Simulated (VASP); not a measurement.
A run of VASP 6.6.1 is set up as follows.

The input INCAR:

```
PREC = Accurate ; ENCUT = 600
EDIFF = 1E-6 ; ISMEAR = 0
SIGMA = 0.01 ; LREAL = F
LASPH = T ; NELM = 100
ALGO = Normal ; ISIF = 3
LWAVE = F ; LCHARG = F
GGA = PE ; IBRION = 2
NSW = 100 ; EDIFFG = -0.01
```

The input KPOINTS:

```
regular mesh
0
Gamma
  12 12 4
```

The input POSCAR:

```
Y2LuN3
1.0
    3.4364444632      0.0000000000      0.0000000000
   -1.7182222316      2.9760482038      0.0000000000
    0.0000000000      0.0000000000      8.4092487313
Y Lu N
2 1 3
Direct
    0.3333333333      0.6666666667      0.6690051204
    0.6666666667      0.3333333333      0.3309948796
    0.0000000000      0.0000000000      0.0000000000
    0.3333333333      0.6666666667      0.1615922031
    0.6666666667      0.3333333333      0.8384077969
    0.0000000000      0.0000000000      0.5000000000
```

Potentials or basis: VASP PAW PBE potentials, release 64 (Y_sv, Lu, N).

Command:

```sh
$ cat potpaw_PBE.64/Y_sv/POTCAR potpaw_PBE.64/Lu/POTCAR potpaw_PBE.64/N/POTCAR > POTCAR
$ mpirun -np 1 vasp_std > vasp.out
```

(1) Estimate the band gap on the k mesh.

(2) Estimate the relaxed cell.

(3) Predict the relaxed volume.

(4) Estimate the space group after relaxing (to 0.1 Å).

Answers

(1) 0.11 eV (least direct gap 0.60 eV).

(2) a = 3.436 Å, b = 3.436 Å, c = 8.418 Å, α = 90.00°, β = 90.00°, γ = 120.00°.

(3) 14.34 Å³/atom.

(4) P-3m1 (No. 164).

Caveat: semilocal functionals underestimate gaps, and a narrow one can read as zero; spin-orbit coupling is left out, which moves the levels of the heavy elements.

Time and hardware: the PBE cell relaxation behind this (6 atoms in its input) took 12 min on one MPI rank of Intel Xeon 6975P-C (Granite Rapids). The host was shared with other jobs.
